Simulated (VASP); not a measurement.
A run of VASP 6.6.1 is set up as follows.

Contents of INCAR:

```
PREC = Accurate ; ENCUT = 600
EDIFF = 1E-8 ; ISMEAR = -1
SIGMA = 0.05 ; LREAL = False
LASPH = True ; NELM = 100
ALGO = Normal ; ISIF = 3
LWAVE = False ; LCHARG = False
GGA = PS ; NBANDS = 15
IBRION = 6 ; NFREE = 2
POTIM = 0.015 ; NSW = 1
```

File KPOINTS:

```
Automatic mesh
0
Gamma
  7 7 7
```

Contents of POSCAR:

```
CaO
1.0
    0.0000000000      2.4035556960      2.4035556960
    2.4035556960      0.0000000000      2.4035556960
    2.4035556960      2.4035556960      0.0000000000
Ca O
1 1
Direct
    0.0000000000      0.0000000000      0.0000000000
    0.5000000000      0.5000000000      0.5000000000
```

Potentials or basis: VASP PAW PBE potentials, release 64 (Ca_sv, O).

Run with:

```bash
$ cat potpaw_PBE.64/Ca_sv/POTCAR potpaw_PBE.64/O/POTCAR > POTCAR
$ mpirun -np 1 vasp_std > vasp.out
```

What does it give for the elastic constants C11, C12, C44?

207, 55, 76 GPa.

What does it give for the Voigt bulk modulus?

106 GPa.

Estimate the highest phonon frequency at Γ, LO-TO splitting left out.

261 cm⁻¹.

Elastic tensor in Voigt notation (GPa, in the Cartesian axes of the cell as first typed):
```
207  55  55   0   0   0
 55 207  55   0   0   0
 55  55 207   0   0   0
  0   0   0  76   0   0
  0   0   0   0  76   0
  0   0   0   0   0  76
```

On the elastic constants: the cell is under a tension of 2.2 GPa (a pressure of −2.2 GPa), the mean of the first three numbers on OUTCAR's first "in kB" line. With IBRION = 6, VASP's tables follow a convention in which the nine constants of the upper-left block (C11, C12, …, C33) lack the cell's pressure, while stability, moduli and sound speeds follow from the slopes of stress against strain, which include it. So 2.2 GPa was taken from those nine, and the others, such as C44, are unchanged. That makes C11 207 GPa in place of 210, and the Voigt bulk modulus 106 GPa in place of 108.

Caveat: the cell is under stress, which shifts elastic constants; the PAW data sets were made with another functional, which shifts forces and pressure a little.

The PBEsol elastic-constant run behind this (2 atoms in its input) took 2.5 min on one MPI rank of Intel Xeon 6975P-C (Granite Rapids). The host was shared, so the time is rough.
